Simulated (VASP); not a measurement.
Input of a VASP 6.6.1 run:

File INCAR:

```
PREC = Accurate
ENCUT = 520
EDIFF = 1E-6
ISMEAR = 0
SIGMA = 0.01
LREAL = False
LASPH = True
NELM = 80
ALGO = Normal
ISIF = 2
LWAVE = False
LCHARG = False
GGA = PE
NBANDS = 32
```

Contents of KPOINTS:

```
Automatic mesh
0
Gamma
  12 12 8
```

Contents of POSCAR:

```
CuO2
1.0
    4.1916672103      0.0000000000      0.0000000000
   -2.0958336051      3.6300902883      0.0000000000
    0.0000000000      0.0000000000      4.7832154156
Cu O
2 4
Direct
    0.0000000000      0.0000000000      0.5000000000
    0.0000000000      0.0000000000      0.0000000000
    0.3333333333      0.6666666667      0.6400089005
    0.6666666667      0.3333333333      0.6400089005
    0.6666666667      0.3333333333      0.3599910995
    0.3333333333      0.6666666667      0.3599910995
```

Potentials or basis: VASP PAW PBE potentials, release 64 (Cu, O).

Command:

```bash
$ cat potpaw_PBE.64/Cu/POTCAR potpaw_PBE.64/O/POTCAR > POTCAR
$ mpirun -np 1 vasp_std > vasp.out
```

Task: What does it give for the pressure?

Result: 0.7 GPa.

Task: Estimate the band gap on the k mesh.

Result: 0.08 eV.

Task: What does it give for the largest force?

Result: 0.459 eV/Å.

Stress tensor (GPa, compression positive):
```
-0.20  0.00  0.00
 0.00 -0.20  0.00
 0.00  0.00  2.46
```

A k mesh can miss the band edges.

Run time: the PBE single point behind this (6 atoms in its input) took 6.5 min (wall time) on one MPI rank of Intel Xeon 8481C. The host was shared with other jobs.
